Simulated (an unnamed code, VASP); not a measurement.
## Si2W: VASP beside the unnamed code

```
Si W
1.0
    -1.59197    1.59197    4.04647
     1.59197   -1.59197    4.04647
     1.59197    1.59197   -4.04647
Si W
2 1
Cartesian
  0.0000 0.0000 2.6220
  0.0000 0.0000 5.4710
  0.0000 0.0000 0.0000
```

Alike in both runs: task single point; functional PBE; k mesh 18 × 18 × 18; occupations gaussian, width 0.15 eV; no spin polarisation.

|  | VASP | unnamed code |
| --- | --- | --- |
| version | VASP 6.6.1 | unnamed code |
| potentials or method | VASP PAW PBE potentials, release 64 (Si, W_sv) | scalar-relativistic, plane waves, PAW |
| plane-wave cutoff (eV) | 520 | 420 |
| valence electrons in the cell | 22 | 22 |

```tsv
	VASP	unnamed code	unnamed code less VASP
gap on the k mesh at the Fermi level (eV)	none	none	-
pressure (GPa)	-1.1	-1.1	+0.01
traceless stress, the component that is largest in VASP (GPa)	-9.91	-9.88	+0.035
rms of the force components (eV/Å)	0.630	0.633	+0.0024
```

Atom by atom the forces differ by 0.002 eV/Å (rms over components). A gap of «none» marks a metal or a gap that the smearing closes.

Neither program's run includes spin-orbit coupling.

Time and hardware:

|  | VASP | unnamed code |
| --- | --- | --- |
| wall time | not given | 20 s |
| run on | 1 core | 2 threads |
| processor | Intel Xeon 6975P-C (Granite Rapids) | Arm Neoverse N1 |
| launch command | `mpirun -np 1 vasp_std > vasp.out` | `dft run input.yaml --threads 2 --pin off --max-ram 4096MiB --backend cpu --events-out ev --progress --plain --runs-dir out` |

Each run was timed once on a host shared with other jobs, which can slow it. A run may also have computed things that aren't shown. The unnamed code was a development build. These times show the scale of the cost.
